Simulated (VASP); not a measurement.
Input of a VASP 6.6.1 run:

File POSCAR:

```
KRbF2
1.0
    1.9133043343      1.1046467725      6.2811318733
   -1.9133043343      1.1046467725      6.2811318733
    0.0000000000     -2.2092935450      6.2811318733
K Rb F
1 1 2
Direct
    1.0000000000      0.0000000000      0.0000000000
    0.5000000000      0.5000000000      0.5000000000
    0.2548798257      0.2548798257      0.2548798257
    0.7451201743      0.7451201743      0.7451201743
```

Contents of INCAR.step1:

```
ALGO = Normal
EDIFF = 1E-4
ENCUT = 520
GGA = PE
ISMEAR = 0
LASPH = T
LCHARG = F
LREAL = F
LWAVE = T
NBANDS = 24
NELM = 60
PREC = Accurate
SIGMA = 0.01
```

INCAR.step2

```
ALGO = Normal
EDIFF = 1E-6
ENCUT = 520
ISIF = 2
ISMEAR = 0
ISTART = 1
LASPH = T
LCHARG = F
LMIXTAU = T
LREAL = F
LWAVE = F
METAGGA = R2SCAN
NBANDS = 24
NELM = 60
PREC = Accurate
SIGMA = 0.01
```

File KPOINTS:

```
k-points
0
Gamma
  6 6 6
```

Potentials or basis: VASP PAW PBE potentials, release 64 (K_sv, Rb_sv, F).

The run is started by

```sh
$ cat potpaw_PBE.64/K_sv/POTCAR potpaw_PBE.64/Rb_sv/POTCAR potpaw_PBE.64/F/POTCAR > POTCAR
$ cp INCAR.step1 INCAR
$ mpirun -np 1 vasp_std > vasp.out
$ cp INCAR.step2 INCAR
$ mpirun -np 1 vasp_std > vasp.out
```

(1) Predict the pressure.

(2) Estimate the band gap on the k mesh.

## Answers

(1) 1.1 GPa.

(2) 6.79 eV (least direct gap 6.81 eV).

Caveat: the PAW data sets were made with another functional, which shifts forces and pressure a little.

Cost: the r2SCAN single point behind this (4 atoms in its input) took 14 min on one MPI rank of Intel Xeon Platinum 8488C (Sapphire Rapids). The host was shared, so the time is rough.
